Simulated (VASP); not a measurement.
Cr: relaxation of cell and atoms with PBE

Cr:

```
Cr
1.0
     3.81722    0.00000    0.00000
    -1.90861    3.30581    0.00000
     0.00000    0.00000    4.38539
Cr
4
Direct
  0.00000 0.00000 0.25000
  0.00000 0.00000 0.75000
  0.33333 0.66667 0.75000
  0.66667 0.33333 0.25000
```

This isn't the form of Cr at room conditions, which is bcc.

| Quantity | Value |
| --- | --- |
| Program | VASP 6.6.1 |
| Task | relaxation of cell and atoms |
| Functional | PBE |
| Potentials or basis | VASP PAW PBE potentials, release 64 (Cr_pv) |
| Cutoff | 600 eV |
| k mesh | 12 × 12 × 10 |
| Occupations | gaussian, width 0.1 eV |
| Spin | no spin polarisation |
| Dipole correction | no |
| Further INCAR settings | ALGO = Fast; EDIFF = 1e-06; IBRION = 2; EDIFFG = -0.01; NSW = 100; ISIF = 3 |

- Relaxed volume: 13.85 Å³/atom
- Relaxed cell: a = 3.830 Å, b = 3.830 Å, c = 4.362 Å, α = 90.00°, β = 90.00°, γ = 120.00°
- Space group after relaxing (to 0.1 Å): P6_3/mmc (No. 194)
- Energy gained by relaxing: 0.5 meV/atom
- Ionic steps: 5
- Pressure after relaxing: 0.0 GPa
- Band gap on the k mesh: zero (bands 24 and 25 overlap by 0.49 eV)

The path:
| step | energy change (eV) | largest force (eV/Å) | pressure (GPa) | volume (Å³) |
| --- | --- | --- | --- | --- |
| 1 | 0.0000 | 0.0000 | 0.31 | 55.34 |
| 2 | -0.0017 | 0.0000 | -0.41 | 55.56 |
| 3 | -0.0017 | 0.0000 | -0.37 | 55.54 |
| 4 | -0.0018 | 0.0000 | 0.28 | 55.32 |
| 5 | -0.0019 | 0.0000 | -0.03 | 55.41 |

Final structure:
```yaml
crystal:
  lattice:
    - [3.82995, 0.00000, 0.00000]
    - [-1.91497, 3.31683, 0.00000]
    - [0.00000, 0.00000, 4.36198]
  atoms:
    - { symbol: Cr, position: [0.00000, 0.00000, 0.25000] }
    - { symbol: Cr, position: [0.00000, 0.00000, 0.75000] }
    - { symbol: Cr, position: [0.33333, 0.66667, 0.75000] }
    - { symbol: Cr, position: [0.66667, 0.33333, 0.25000] }
```

Levels at points of the mesh, in eV from the Fermi level:
```tsv
k point	band 22	band 23	band 24	band 25	band 26	band 27
(0.00, 0.00, 0.00)	-0.57	-0.57	0.15	0.15	0.68	0.68
(0.50, 0.00, 0.00)	-1.07	-0.60	-0.33	0.73	1.18	1.33
(0.00, 0.00, 0.50)	-0.28	-0.28	-0.28	0.58	0.58	0.58
(0.50, 0.00, 0.50)	-1.28	-0.70	-0.70	0.46	0.46	1.94
```

Wall time 10 min on 1 thread of Intel(R) Xeon(R) Platinum 8375C CPU @ 2.90GHz (Ice Lake), on a shared host, peak memory 0.29 GiB.

Caveat: the run has no spin polarisation. Spin polarisation is off, so any magnetic state and its effect on volume and gap are missing.
